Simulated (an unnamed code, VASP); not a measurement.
**One calculation of As, two programs**

INCAR

```
PREC = Accurate
ENCUT = 520
EDIFF = 1E-6
ISMEAR = -1
SIGMA = 0.1
LREAL = False
LASPH = True
NELM = 60
ALGO = Normal
ISIF = 2
LWAVE = False
LCHARG = True
LELF = True
LVHAR = True
NBANDS = 12
```

KPOINTS

```
Automatic mesh
0
Gamma
  16 16 10
```

File POSCAR:

```
As
1.0
   -2.9308481976      2.5687861534      1.3475062770
    2.5687861534     -2.9308481976      1.3475062770
    2.8834439508      2.8834439508     -2.0106235741
As
2
Direct
    0.0208380531      0.9791619469      0.0000000000
    0.7291619469      0.2708380531      0.5000000000
```

Input for the unnamed code:

```yaml
crystal:
  lattice:
    - [-2.9308481976, 2.5687861534, 1.347506277]
    - [2.5687861534, -2.9308481976, 1.347506277]
    - [2.8834439508, 2.8834439508, -2.0106235741]
  atoms:
    - { symbol: As, position: [0.0208380531, 0.9791619469, 0.0] }
    - { symbol: As, position: [0.7291619469, 0.2708380531, 0.5] }
hamiltonian:
  xc: lda
  pseudopotentials:
    kind: paw
    paw:
      As: "pseudopotentials/As.paw"
basis:
  ecutwfc: 420
  fft_grid_basis: typed
kpoints:
  mp_grid: { grid: [16, 16, 10], shift: [0, 0, 0] }
magnetization:
  spin_polarized: false
scf:
  occupations: { method: fermi_dirac, width: 0.1 }
  lower_state_search: "off"
output:
  stress: true
```

Alike in both runs: task single point; functional LDA; k mesh 16 × 16 × 10; occupations fermi-dirac, width 0.1 eV; no spin polarisation.

```csv
,VASP,unnamed code
version,VASP 6.6.1,unnamed code
potentials or method,"VASP PAW LDA potentials, release 64 (As), cutoff 520 eV","plane waves (420 eV) with PAW, scalar-relativistic"
valence electrons in the cell,10,30
```

```csv
,VASP,unnamed code,unnamed code less VASP
pressure (GPa),4.3,3.8,-0.56
"traceless stress, the component that is largest in VASP (GPa)",0.45,0.38,-0.062
```

LDA's correlation is that of Perdew and Zunger in VASP and of Perdew and Wang (1992) in the unnamed code. VASP's potentials hold 10 valence electrons a cell and the unnamed code's 30, so a difference there can come from the potentials and not from the codes.

Run times:

|  | unnamed code | VASP |
| --- | --- | --- |
| wall time | 14 s | not given |
| run on | 2 threads | 1 core |
| processor | Arm Neoverse V1 | Intel Xeon 6975P-C (Granite Rapids) |
| launch command | not recorded | `mpirun -np 1 vasp_std > vasp.out` |

Each run was timed once on a shared host, so it is rough. A time includes anything else that the run computed. The unnamed code was a development build.
